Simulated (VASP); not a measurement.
A run of VASP 6.6.1 is set up as follows.

Contents of INCAR:

```
  PREC = Accurate
  ENCUT = 500
  EDIFF = 1E-6
  ISMEAR = 0
  SIGMA = 0.1
  LREAL = False
  LASPH = True
  NELM = 120
  ALGO = Normal
  ISIF = 2
  LWAVE = False
  LCHARG = False
  GGA = PE
  NBANDS = 18
  GGA_COMPAT = False
```

Contents of KPOINTS:

```
Automatic mesh
0
Gamma
  14 14 14
```

The input POSCAR:

```
HfB3
1.0
    0.0000000000      2.7339548185      2.7339548185
    2.7339548185      0.0000000000      2.7339548185
    2.7339548185      2.7339548185      0.0000000000
Hf B
1 3
Direct
    0.5000000000      0.5000000000      0.5000000000
    0.2500000000      0.2500000000      0.2500000000
    0.7500000000      0.7500000000      0.7500000000
    0.0000000000      0.0000000000      0.0000000000
```

Potentials or basis: VASP PAW PBE potentials, release 64 (Hf_pv, B).

Launch:

```console
$ cat potpaw_PBE.64/Hf_pv/POTCAR potpaw_PBE.64/B/POTCAR > POTCAR
$ mpirun -np 1 vasp_std > vasp.out
```

(1) Predict the pressure.

(2) What does it give for the band gap on the k mesh?

Results:

(1) -0.3 GPa.

(2) zero (an odd number of electrons rules out a gap without spin polarisation).

Caveat: spin-orbit coupling is left out, which moves the levels of the heavy elements; an odd number of electrons without spin polarisation forces a metal; a magnetic or distorted state may lie lower.

The PBE single point behind this (4 atoms in its input) took 71 s (wall time) on one MPI rank of Intel Xeon (Emerald Rapids). The host was shared with other jobs.
